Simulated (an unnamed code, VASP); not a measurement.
**ZrSeS: VASP beside the unnamed code**

File INCAR:

```
SYSTEM = ZrSeS
PREC     = Accurate       ! precision mode
ENCUT    = 500            ! plane-wave cutoff, eV
EDIFF    = 1E-6           ! SCF threshold, eV
ISMEAR   = 0              ! smearing method
SIGMA    = 0.01           ! smearing width, eV
LREAL    = .False.        ! projectors in reciprocal space
LASPH    = .True.         ! aspherical terms in the spheres
NELM     = 120            ! most SCF steps
ALGO     = Normal         ! electronic algorithm
ISIF     = 2              ! what is computed and relaxed
LWAVE    = .False.        ! write WAVECAR
LCHARG   = .False.        ! write CHGCAR
GGA      = CA             ! functional
NBANDS   = 19             ! bands
GGA_COMPAT= .False.
```

The input KPOINTS:

```
regular mesh
0
Gamma
  5 5 3
  0 0 0
```

The input POSCAR:

```
ZrSeS
1.0
    3.7500240000      0.0000000000      0.0000000000
   -1.8750120000      3.2476160488      0.0000000000
    0.0000000000      0.0000000000      6.2348210000
Zr Se S
1 1 1
Direct
    0.6666670000      0.3333330000      0.0125100000
    0.3333330000      0.6666670000      0.7533780000
    0.0000000000      0.0000000000      0.2341120000
```

Input for the unnamed code:

```yaml
crystal:
  lattice:
    - [3.750024, 0.0, 0.0]
    - [-1.875011999999999, 3.2476160488013357, 0.0]
    - [0.0, 0.0, 6.234821]
  atoms:
    - { symbol: Zr, position: [0.666667, 0.33333299999999993, 0.012509999999999999] }
    - { symbol: Se, position: [0.33333299999999993, 0.666667, 0.753378] }
    - { symbol: S, position: [0.0, 0.0, 0.23411200000000004] }
basis:
  ecutwfc: 450.0
kpoints:
  mp_grid:
    grid: [5, 5, 3]
hamiltonian:
  xc: lda
scf:
  occupations:
    method: fixed
output:
  eigenvalues: true
```

Alike in both runs: task single point; functional LDA; k mesh 5 × 5 × 3; no spin polarisation.

|  | VASP | unnamed code |
| --- | --- | --- |
| version | VASP 6.6.1 | unnamed code |
| potentials or method | VASP PAW LDA potentials, release 64 (Zr_sv, Se, S), cutoff 500 eV | plane waves, PAW |
| occupations | gaussian, width 0.01 eV | fixed |
| valence electrons in the cell | 24 | 34 |

VASP gave:

| Quantity | Value |
| --- | --- |
| gap on the k mesh at the Fermi level (eV) | 0.63 |

Question: Estimate the unnamed code's values.

Answer: gap on the k mesh at the Fermi level (eV): 0.64.

LDA's correlation is that of Perdew and Zunger in VASP and of Perdew and Wang (1992) in the unnamed code. VASP's potentials hold 24 valence electrons a cell and the unnamed code's 34, so a difference there can come from the potentials and not from the codes. The unnamed code's warnings: structure snapped to symmetry.
